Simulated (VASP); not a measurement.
# Ir (Fm-3m) in VASP: further runs

Runs on Ir. Level: r2SCAN+rVV10. Tasks: single point.

Program: VASP 6.6.1. These are calculated values, not measurements. Logs are shortened: lines on timing, memory, paths and dates and some standing lists are left out, and cuts for length are marked.

### Step 1. The cell of the first run

It takes space group Fm-3m (No. 225, cubic). The conventional cell has a = 3.755 Å, b = 3.755 Å, c = 3.755 Å, α = 90.00°, β = 90.00°, γ = 90.00°. Ir (site symmetry m-3m) has 12 Ir at 2.66 Å within 3.5 Å.

### Step 2. Single point, r2SCAN+rVV10 (13.24 Å³/atom)

Input file POSCAR:

```
Ir
1.0
    0.0000000000      1.8774492888      1.8774492888
    1.8774492888      0.0000000000      1.8774492888
    1.8774492888      1.8774492888      0.0000000000
Ir
1
Direct
    0.0000000000      0.0000000000      0.0000000000
```

Input file INCAR.step1:

```
SYSTEM = Ir
PREC = Accurate
ENCUT = 550
ISMEAR = 0
SIGMA = 0.1
LREAL = .FALSE.
LASPH = .TRUE.
NELM = 120
NBANDS = 10
GGA = PE
ALGO = Normal
EDIFF = 1E-5
LWAVE = .TRUE.
LCHARG = .FALSE.
GGA_COMPAT = .FALSE.
```

Input file INCAR.step2:

```
SYSTEM = Ir
PREC = Accurate
ENCUT = 550
EDIFF = 1E-6
ISMEAR = 0
SIGMA = 0.1
LREAL = .FALSE.
LASPH = .TRUE.
NELM = 120
ALGO = Normal
ISIF = 2
LWAVE = .FALSE.
LCHARG = .FALSE.
METAGGA = R2SCAN
LMIXTAU = .TRUE.
LUSE_VDW = .TRUE.
IVDW_NL = 2
BPARAM = 11.95
CPARAM = 0.0093
NBANDS = 10
ISTART = 1
GGA_COMPAT = .FALSE.
```

Input file KPOINTS:

```
regular mesh
0
G
  18 18 18
  0 0 0
```

Potentials or basis: VASP PAW PBE potentials, release 64 (Ir).

On the command line:

```sh
$ cat potpaw_PBE.64/Ir/POTCAR > POTCAR
$ cp INCAR.step1 INCAR
$ mpirun -np 1 vasp_std > vasp.out
$ cp INCAR.step2 INCAR
$ mpirun -np 1 vasp_std > vasp.out
```

OUTCAR:

```text
SYSTEM = Ir
   PREC = Accurate
   ENCUT = 550
   EDIFF = 1E-6
   ISMEAR = 0
   LREAL = .FALSE.
   LASPH = .TRUE.
   NELM = 120
   ISIF = 2
   METAGGA = R2SCAN
   IVDW_NL = 2
   BPARAM = 11.95
   ISTART = 1

 ion  position               nearest neighbor table
   1  0.000  0.000  0.000-

  LATTYP: Found a face centered cubic cell.
 ALAT       =     3.7548985776

  Lattice vectors:

 A1 = (   0.0000000000,   1.8774492888,   1.8774492888)
 A2 = (   1.8774492888,   0.0000000000,   1.8774492888)
 A3 = (   1.8774492888,   1.8774492888,   0.0000000000)

Analysis of symmetry for initial positions (statically):
=====================================================================
 Subroutine PRICEL returns:
 Original cell was already a primitive cell.

 Routine SETGRP: Setting up the symmetry group for a
 face centered cubic supercell.

 Subroutine GETGRP returns: Found 48 space group operations
 (whereof 48 operations were pure point group operations)
 out of a pool of 48 trial point group operations.

The static configuration has the point symmetry O_h .

Analysis of symmetry for dynamics (positions and initial velocities):
=====================================================================
 Subroutine PRICEL returns:
 Original cell was already a primitive cell.

 Routine SETGRP: Setting up the symmetry group for a
 face centered cubic supercell.

 Subroutine GETGRP returns: Found 48 space group operations
 (whereof 48 operations were pure point group operations)
 out of a pool of 48 trial point group operations.

The dynamic configuration has the point symmetry O_h .

 Subroutine INISYM returns: Found 48 space group operations
 (whereof 48 operations are pure point group operations),
 and found     1 'primitive' translations

----------------------------------------------------------------------------------------

                                     Primitive cell

  volume of cell :      13.2353

  direct lattice vectors                    reciprocal lattice vectors
     0.000000000  1.877449289  1.877449289    -0.266318778  0.266318778  0.266318778
     1.877449289  0.000000000  1.877449289     0.266318778 -0.266318778  0.266318778
     1.877449289  1.877449289  0.000000000     0.266318778  0.266318778 -0.266318778

  length of vectors
     2.655114247  2.655114247  2.655114247     0.461277654  0.461277654  0.461277654

  position of ions in fractional coordinates (direct lattice)
     0.000000000  0.000000000  0.000000000

  ion indices of the primitive-cell ions
   primitive index   ion index
                 1           1

----------------------------------------------------------------------------------------

 KPOINTS: regular mesh

Automatic generation of k-mesh.
 Grid dimensions read from file:
 generate k-points for:   18   18   18

 Generating k-lattice:

  Cartesian coordinates                     Fractional coordinates (reciprocal lattice)
    -0.014795488  0.014795488  0.014795488     0.055555556  0.000000000  0.000000000
     0.014795488 -0.014795488  0.014795488     0.000000000  0.055555556  0.000000000
     0.014795488  0.014795488 -0.014795488     0.000000000  0.000000000  0.055555556

  Length of vectors
     0.025626536  0.025626536  0.025626536

  Shift w.r.t. Gamma in fractional coordinates (k-lattice)
     0.000000000  0.000000000  0.000000000

 Subroutine IBZKPT returns following result:
 ===========================================

 Found    195 irreducible k-points:

 Following reciprocal coordinates:
            Coordinates               Weight
  0.000000  0.000000  0.000000      1.000000
  0.055556  0.000000  0.000000      8.000000
  0.111111  0.000000  0.000000      8.000000
  0.166667  0.000000  0.000000      8.000000
  0.222222  0.000000  0.000000      8.000000
  0.277778  0.000000  0.000000      8.000000
[... 16 lines left out ...]
 -0.277778  0.055556  0.000000     24.000000
 -0.222222  0.055556  0.000000     24.000000
 [... further k-points ...]
   k-points           NKPTS =    195   k-points in BZ     NKDIM =    195   number of bands    NBANDS=     10
   number of dos      NEDOS =    301   number of ions     NIONS =      1
   total plane-waves  NPLWV =   8000
   dimension x,y,z NGX =    20 NGY =   20 NGZ =   20
   dimension x,y,z NGXF=    40 NGYF=   40 NGZF=   40
   ions per type =               1
   NGX,Y,Z   is equivalent  to a cutoff of  12.52, 12.52, 12.52 a.u.
   NGXF,Y,Z  is equivalent  to a cutoff of  25.05, 25.05, 25.05 a.u.
 SYSTEM =  Ir
   PREC   = accura    normal or accurate (medium, high low for compatibility)
   ISTART =      1    job   : 0-new  1-cont  2-samecut
   ICHARG =      0    charge: 1-file 2-atom 10-const
   ISPIN  =      1    spin polarized calculation?
   LNONCOLLINEAR =      F non collinear calculations
   LSORBIT =      F    spin-orbit coupling
   LASPH  =      T    aspherical Exc in radial PAW
   ENCUT  =  550.0 eV  40.42 Ry    6.36 a.u.   5.08  5.08  5.08*2*pi/ulx,y,z
   NELM   =    120;   NELMIN=  2; NELMDL=  0     # of ELM steps
   EDIFF  = 0.1E-05   stopping-criterion for ELM
   LREAL  =      F    real-space projection
   EDIFFG = 0.1E-04   stopping-criterion for IOM
   NSW    =      0    number of steps for IOM
   IBRION =     -1    ionic relax: 0-MD 1-quasi-New 2-CG
   NFREE  =      0    steps in history (QN), initial steepest desc. (CG)
   ISIF   =      2    stress and relaxation
   ISYM   =      2    0-nonsym 1-usesym 2-fastsym
   POTIM  = 0.5000    time-step for ionic-motion
   TEBEG  =    0.0;   TEEND  =   0.0 temperature during run
   PSTRESS=    0.0 pullay stress
   NELECT =       9.0000    total number of electrons
   NUPDOWN=      -1.0000    fix difference up-down
   EMIN   =  10.00;   EMAX   =-10.00  energy-range for DOS
   EFERMI =   0.00;   METHOD = LEGACY
   ISMEAR =     0;   SIGMA  =   0.10  broadening in eV -4-tet -1-fermi 0-gaus
   EFERMI_NEDOS =   21; number of points for ismear=-14 and -15
   IALGO  =     38    algorithm
   IMIX   =      4    mixing-type and parameters
     AMIX     =   0.40;   BMIX     =  1.00
     AMIX_MAG =   1.60;   BMIX_MAG =  1.00
  volume/ion in A,a.u.               =      13.24        89.32
  Fermi-wavevector in a.u.,A,eV,Ry     =   1.439608  2.720464 28.197665  2.072470
  Thomas-Fermi vector in A             =   2.558444
   LORBIT       =      0    0 simple, 1 ext, 2 COOP (PROOUT), +10 PAW based schemes
   METAGGA = R2SCAN    functional components
   LHFCALC =     F    Hartree Fock is set to
   AEXX    =    0.0000 exact exchange contribution
   IVDW_NL    =     2    kernel type
   BPARAM     =11.9500
   IVDW    =     0    specifies the selected vdW correction
   LEPSILON=     F    determine dielectric tensor
   LRPA    =     F    only Hartree local field effects (RPA)
 non-spin polarized calculation
 Gauss-broadening in eV      SIGMA  =   0.10
  energy-cutoff  :      550.00
  volume of cell :       13.24
 maximum number of plane-waves:       397
   NGX = 11   NGY = 11   NGZ = 11

 number of electron       9.0000000 magnetization

 Free energy of the ion-electron system (eV)
  ---------------------------------------------------
  ext. energy  EPLUGINS =         0.00000000
  ---------------------------------------------------
  free energy    TOTEN  =       -52.14836814 eV

  energy without entropy =      -52.14411636  energy(sigma->0) =      -52.14624225

 E-fermi :  11.4367     XC(G=0): -15.8089

 val. band max:       11.4315268361   @ k =   0.5000   0.2222   0.1111
 cond. band min:      11.4438544302   @ k =  -0.3333   0.3333   0.0000
 fundamental gap:      0.0123275941
 Fermi energy:        11.4366547425

 k-point     1 :       0.0000    0.0000    0.0000
  band No.  band energies     occupation
      1      -0.9281      2.00000
      2       6.9449      2.00000
      3       6.9449      2.00000
      4       6.9449      2.00000
      5       9.9742      2.00000
      6       9.9742      2.00000
      7      26.2939      0.00000
      8      32.5772      0.00000
      9      32.5772      0.00000
     10      32.5772      0.00000

 k-point     2 :       0.0556    0.0000    0.0000
  band No.  band energies     occupation
      1      -0.7735      2.00000
      2       6.8572      2.00000
      3       7.0137      2.00000
      4       7.0137      2.00000
      5       9.9274      2.00000
      6       9.9274      2.00000
      7      26.5681      0.00000
      8      31.8054      0.00000
      9      32.8351      0.00000
     10      32.8351      0.00000

 k-point     3 :       0.1111    0.0000    0.0000
  band No.  band energies     occupation
      1      -0.3274      2.00000
      2       6.6337      2.00000
      3       7.1932      2.00000
      4       7.1932      2.00000
      5       9.8254      2.00000
      6       9.8254      2.00000
      7      27.3205      0.00000
      8      30.2817      0.00000
      9      33.5848      0.00000
     10      33.5848      0.00000

 k-point     4 :       0.1667    0.0000    0.0000
  band No.  band energies     occupation
      1       0.3497      2.00000
      2       6.3854      2.00000
      3       7.3905      2.00000
      4       7.3905      2.00000
      5       9.7878      2.00000
      6       9.7878      2.00000
      7      28.1419      0.00000
      8      28.8702      0.00000
      9      34.7582      0.00000
     10      34.7582      0.00000

 k-point     5 :       0.2222    0.0000    0.0000
  band No.  band energies     occupation
      1       1.1275      2.00000
      2       6.2909      2.00000
      3       7.4614      2.00000
      4       7.4614      2.00000
      5       9.9826      2.00000
      6       9.9826      2.00000
      7      26.9652      0.00000
      8      29.2940      0.00000
      9      36.2340      0.00000
     10      36.2340      0.00000

 k-point     6 :       0.2778    0.0000    0.0000
  band No.  band energies     occupation
      1       1.7845      2.00000
      2       6.5917      2.00000
      3       7.3517      2.00000
      4       7.3517      2.00000
      5      10.4675      2.00000
      6      10.4675      2.00000
      7      25.4362      0.00000
      8      29.0696      0.00000
      9      37.4355      0.00000
     10      37.4361      0.00000
[... 183 lines left out ...]
 k-point    21 :      -0.3889    0.0556    0.0000
  band No.  band energies     occupation
      1       2.3559      2.00000
      2       6.8054      2.00000
      3       6.9827      2.00000
      4       8.7833      2.00000
      5      11.6695      0.00099
      6      12.6551      0.00000
      7      21.4522      0.00000
      8      26.7690      0.00000
      9      32.9162      0.00000
     10      34.3585      0.00000

 k-point    22 :      -0.3333    0.0556    0.0000
  band No.  band energies     occupation
      1       2.3218      2.00000
      2       7.0036      2.00000
      3       7.1590      2.00000
      4       7.5973      2.00000
      5      10.9524      2.00000
      6      12.0024      0.00000
      7      23.2844      0.00000
      8      27.6939      0.00000
      9      33.9493      0.00000
     10      36.1629      0.00000

 k-point    23 :      -0.2778    0.0556    0.0000
  band No.  band energies     occupation
      1       2.0768      2.00000
      2       6.6173      2.00000
      3       7.2596      2.00000
      4       7.3775      2.00000
      5      10.2205      2.00000
      6      11.2865      1.96625
      7      25.0422      0.00000
      8      28.8845      0.00000
      9      35.1383      0.00000
     10      36.9796      0.00000

 k-point    24 :      -0.2222    0.0556    0.0000
  band No.  band energies     occupation
      1       1.5050      2.00000
      2       6.1862      2.00000
      3       7.4420      2.00000
      4       7.5469      2.00000
      5       9.6455      2.00000
      6      10.6488      2.00000
      7      26.6202      0.00000
      8      29.5228      0.00000
      9      35.2424      0.00000
     10      36.6616      0.00000

 [... further k-points ...]

------------------------ aborting loop because EDIFF is reached ----------------------------------------

  FORCE on cell =-STRESS in cart. coord.  units (eV):
  Direction    XX          YY          ZZ          XY          YZ          ZX
  --------------------------------------------------------------------------------------
  -------------------------------------------------------------------------------------
  Total        2.7778327      2.7778327      2.7778327     -0.0000000      0.0000000      0.0000000
  in kB      336.2652808    336.2652808    336.2652808     -0.0000000      0.0000000      0.0000000
  external PRESSURE =     336.2652808 kB  Pullay stress =       0.0000000 kB

 VOLUME and BASIS-vectors are now :
 -----------------------------------------------------------------------------
  energy-cutoff  :      550.00
  volume of cell :       13.24
      direct lattice vectors                 reciprocal lattice vectors
     0.000000000  1.877449289  1.877449289    -0.266318778  0.266318778  0.266318778
     1.877449289  0.000000000  1.877449289     0.266318778 -0.266318778  0.266318778
     1.877449289  1.877449289  0.000000000     0.266318778  0.266318778 -0.266318778

 POSITION                                       TOTAL-FORCE (eV/Angst)
 -----------------------------------------------------------------------------------
      0.00000      0.00000      0.00000         0.000000      0.000000      0.000000
 -----------------------------------------------------------------------------------
    total drift:                                0.000000     -0.000000     -0.000000

  FREE ENERGIE OF THE ION-ELECTRON SYSTEM (eV)
  ---------------------------------------------------
  free  energy   TOTEN  =       -52.1483681367 eV

  energy  without entropy=      -52.1441163553  energy(sigma->0) =      -52.14624225
```

Wall time 80 s (1 thread of Intel Xeon 8481C, shared host); peak memory 0.2 GiB.

What came out:

| Property | Result |
| --- | --- |
| Free energy | -52.1484 eV |
| Pressure | 33.6 GPa |
| Band gap on the k mesh | zero (an odd number of electrons rules out a gap without spin polarisation) |

Caveat: the cell stands under pressure; the PAW data sets were made with another functional, which shifts forces and pressure a little; spin-orbit coupling is left out, which moves the levels of the heavy elements.

### Step 3. Single point, r2SCAN+rVV10 (12.81 Å³/atom)

This run uses another cell than the first one, of 12.81 Å³/atom.

Input file POSCAR:

```
Ir
1.0
    0.0000000000      1.8572600974      1.8572600974
    1.8572600974      0.0000000000      1.8572600974
    1.8572600974      1.8572600974      0.0000000000
Ir
1
Direct
    0.0000000000      0.0000000000      0.0000000000
```

Input file INCAR.step1:

```
SYSTEM = Ir
PREC     = Accurate       ! precision mode
ENCUT    = 550            ! plane-wave cutoff, eV
ISMEAR   = 0              ! smearing method
SIGMA    = 0.1            ! smearing width, eV
LREAL    = .FALSE.        ! projectors in reciprocal space
LASPH    = .TRUE.         ! aspherical terms in the spheres
NELM     = 120            ! most SCF steps
NBANDS   = 10             ! bands
GGA      = PE             ! functional
ALGO     = Normal         ! electronic algorithm
EDIFF    = 1E-5           ! SCF threshold, eV
LWAVE    = .TRUE.         ! write WAVECAR
LCHARG   = .FALSE.        ! write CHGCAR
GGA_COMPAT= .FALSE.
```

Input file INCAR.step2:

```
SYSTEM = Ir
PREC     = Accurate       ! precision mode
ENCUT    = 550            ! plane-wave cutoff, eV
EDIFF    = 1E-6           ! SCF threshold, eV
ISMEAR   = 0              ! smearing method
SIGMA    = 0.1            ! smearing width, eV
LREAL    = .FALSE.        ! projectors in reciprocal space
LASPH    = .TRUE.         ! aspherical terms in the spheres
NELM     = 120            ! most SCF steps
ALGO     = Normal         ! electronic algorithm
ISIF     = 2              ! what is computed and relaxed
LWAVE    = .FALSE.        ! write WAVECAR
LCHARG   = .FALSE.        ! write CHGCAR
METAGGA  = R2SCAN         ! meta-GGA
LMIXTAU  = .TRUE.       
LUSE_VDW = .TRUE.       
IVDW_NL  = 2            
BPARAM   = 11.95        
CPARAM   = 0.0093       
NBANDS   = 10             ! bands
ISTART   = 1            
GGA_COMPAT= .FALSE.
```

KPOINTS is that of step 2.

Potentials or basis: VASP PAW PBE potentials, release 64 (Ir).

On the command line:

```sh
$ cat potpaw_PBE.64/Ir/POTCAR > POTCAR
$ cp INCAR.step1 INCAR
$ mpirun -np 1 vasp_std > vasp.out
$ cp INCAR.step2 INCAR
$ mpirun -np 1 vasp_std > vasp.out
```

Wall time 2.2 min (1 thread of Intel Xeon (Emerald Rapids), shared host); peak memory 0.2 GiB.

The run converged. Its results:

* Free energy: -52.0352 eV
* Pressure: 52.8 GPa
* Band gap on the k mesh: zero (an odd number of electrons rules out a gap without spin polarisation)

Levels at points of the mesh, in eV from the Fermi level:
| k point | band 2 | band 3 | band 4 | band 5 | band 6 | band 7 |
| --- | --- | --- | --- | --- | --- | --- |
| (0.00, 0.00, 0.00) | -4.72 | -4.72 | -4.72 | -1.53 | -1.53 | 14.76 |
| (0.50, 0.00, 0.00) | -4.91 | -4.91 | -1.03 | 1.07 | 1.07 | 8.73 |
| (0.50, 0.50, 0.00) | -8.90 | 0.98 | 1.75 | 1.82 | 1.82 | 12.51 |

Caveat: the cell stands under pressure; the PAW data sets were made with another functional, which shifts forces and pressure a little; spin-orbit coupling is left out, which moves the levels of the heavy elements.

(Part 1 of 2 ends here.)

The gap in the log of VASP goes by the Fermi energy; the results here count the filled bands.